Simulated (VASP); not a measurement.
Here is a VASP 6.6.1 calculation.

File INCAR:

```
ALGO     = Normal         # electronic algorithm
EDIFF    = 1E-7           # SCF threshold, eV
EDIFFG   = -0.08          # ionic threshold
ENCUT    = 600            # plane-wave cutoff, eV
GGA      = PE             # functional
GGA_COMPAT= False        
IBRION   = 2              # ionic algorithm
ISIF     = 3              # what is computed and relaxed
ISMEAR   = 0              # smearing method
LASPH    = True           # aspherical terms in the spheres
LCHARG   = False          # write CHGCAR
LREAL    = False          # projectors in reciprocal space
LWAVE    = False          # write WAVECAR
NELM     = 120            # most SCF steps
NELMIN   = 4            
NSW      = 36             # ionic steps
PREC     = Accurate       # precision mode
SIGMA    = 0.2            # smearing width, eV
```

File KPOINTS:

```
k-points
0
Gamma
  8 8 8
```

Contents of POSCAR:

```
PC
1.0
   -2.5332180100      2.5332180100      1.3425594100
    2.5332180100     -2.5332180100      1.3425594100
    2.5332180100      2.5332180100     -1.3425594100
P C
1 1
Direct
    0.2500000000      0.7500000000      0.5000000000
    0.0000000000      0.0000000000      0.0000000000
```

Potentials or basis: VASP PAW PBE potentials, release 64 (P, C).

Command:

```console
$ cat potpaw_PBE.64/P/POTCAR potpaw_PBE.64/C/POTCAR > POTCAR
$ mpirun -np 1 vasp_std > vasp.out
```

Q: Predict the band gap on the k mesh.

A: Zero (an odd number of electrons rules out a gap without spin polarisation).

Q: Estimate the relaxed cell.

A: a = 2.965 Å, b = 2.965 Å, c = 2.965 Å, α = 110.19°, β = 110.19°, γ = 108.05°.

Q: Predict the space group after relaxing (to 0.1 Å).

A: I-4m2 (No. 119).

Q: Predict the relaxed volume.

A: 10.03 Å³/atom.

Final structure:
```
P C
1.0
    -1.69666    1.69666    1.74185
     1.69666   -1.69666    1.74185
     1.69666    1.69666   -1.74185
P C
1 1
Direct
  0.25000 0.75000 0.50000
  0.00000 0.00000 0.00000
```

Caveat: the volume moved by over 15 % at a fixed basis, so the end points are rough; an odd number of electrons without spin polarisation forces a metal; a magnetic or distorted state may lie lower.

Timing: the PBE cell relaxation behind this (2 atoms in its input) took 4.9 min of wall time on one MPI rank of Intel Xeon (Emerald Rapids). The host was shared with other jobs.
